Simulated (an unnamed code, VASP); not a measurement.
One calculation of Rh, two programs

```
Rh
1.0
     0.00000    1.70100    1.89000
     1.89000    0.00000    1.89000
     1.89000    1.70100    0.00000
Rh
1
Direct
  0.00000 0.00000 0.00000
```

Change from the starting cell: strain -0.1000 x Voigt [0, 1, 0, 0, 0, 0], atoms carried along.

Alike in both runs: task single point; functional PBEsol; k mesh 28 × 28 × 28; occupations gaussian, width 0.15 eV; no spin polarisation.

|  | VASP | unnamed code |
| --- | --- | --- |
| version | VASP 6.6.1 | unnamed code |
| potentials or method | VASP PAW PBE potentials, release 64 (Rh_pv) | scalar-relativistic, plane waves, PAW |
| plane-wave cutoff (eV) | 520 | 420 |
| valence electrons in the cell | 15 | 17 |

```tsv
	VASP	unnamed code	unnamed code less VASP
gap on the k mesh at the Fermi level (eV)	none	none	-
pressure (GPa)	42.4	42.6	+0.21
traceless stress, the component that is largest in VASP (GPa)	20.73	20.74	+0.003
```

VASP's potentials were made for PBE, not for PBEsol. A gap of «none» marks a metal or a gap that the smearing closes. Both programs put the cell under a high pressure, so it lies far from rest at this level. With one functional, cell and mesh, what is left measures potentials, basis and numerics. VASP's potentials hold 15 valence electrons a cell and the unnamed code's 17, so a difference there can come from the potentials and not from the codes.

Cost of the runs:

- unnamed code: 34 s of wall time on 1 thread of an Intel Xeon at 2.5 GHz (Skylake/Cascade Lake), started by `dft run input.yaml --threads 1 --pin off --max-ram 2560MiB --backend cpu --events-out ev --progress --plain --runs-dir out`.

Each run was timed once on a host shared with other jobs, which can slow it. A run may also have computed things that aren't shown. The unnamed code was a development build.
